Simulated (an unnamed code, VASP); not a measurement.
## One calculation of Zn8O9, two programs

```
Zn O
1.0
    -3.23420   -5.60180    0.00000
     4.85130   -2.80090    0.00000
     0.00000    0.00000    5.17720
Zn O
8 9
Direct
  0.49275 0.30292 0.99673
  0.49324 0.67645 0.49689
  0.25059 0.83006 0.98583
  0.24632 0.15826 0.50978
  0.99258 0.35408 0.02705
  0.99339 0.65426 0.50289
  0.73758 0.82949 0.98691
  0.73897 0.15800 0.51014
  0.49281 0.35483 0.37261
  0.49405 0.63306 0.89265
  0.22764 0.82084 0.36176
  0.22164 0.17221 0.90485
  0.99274 0.31621 0.40434
  0.99407 0.67003 0.87742
  0.75883 0.82097 0.36278
  0.76380 0.17168 0.90484
  0.49214 0.99809 0.64948
```

Alike in both runs: functional PBE; k mesh 2 × 2 × 2; occupations fermi-dirac, width 0.02 eV; collinear spin.

The unnamed code relaxed the structure, and its values are those at the end. VASP's run is a single point on that final structure, the one shown.

|  | VASP | unnamed code |
| --- | --- | --- |
| version | VASP 6.6.1 | unnamed code |
| potentials or method | VASP PAW PBE potentials, release 64 (Zn, O) | scalar-relativistic, plane waves, PAW |
| plane-wave cutoff (eV) | 520 | 420 |
| valence electrons in the cell | 150 | 150 |

|  | VASP | unnamed code | unnamed code less VASP |
| --- | --- | --- | --- |
| rms of the force components (eV/Å) | 0.026 | 0.010 | -0.0162 |
| net moment per atom (μB) | 0.12 | 0.12 | 0.000 |
| size of the moment on the site where the two differ most (μB) | 0.63 | 0.66 | +0.029 |

Site moments also hang on the region over which each program counts them. With one functional, cell and mesh, what is left measures potentials, basis and numerics.

The k mesh is coarse, so the values compare programs but aren't converged.

Run times:

- unnamed code: 72 s of wall time on 2 threads of an Arm Neoverse V2, started by `dft run input.yaml --threads 2 --pin off --max-ram 5120MiB --backend cpu --events-out ev --progress --plain --runs-dir out`.

Each run was timed once on a host shared with other jobs, which can slow it. The unnamed code's time covers its whole relaxation, of 7 steps. The unnamed code was a development build. These times show the scale of the cost.
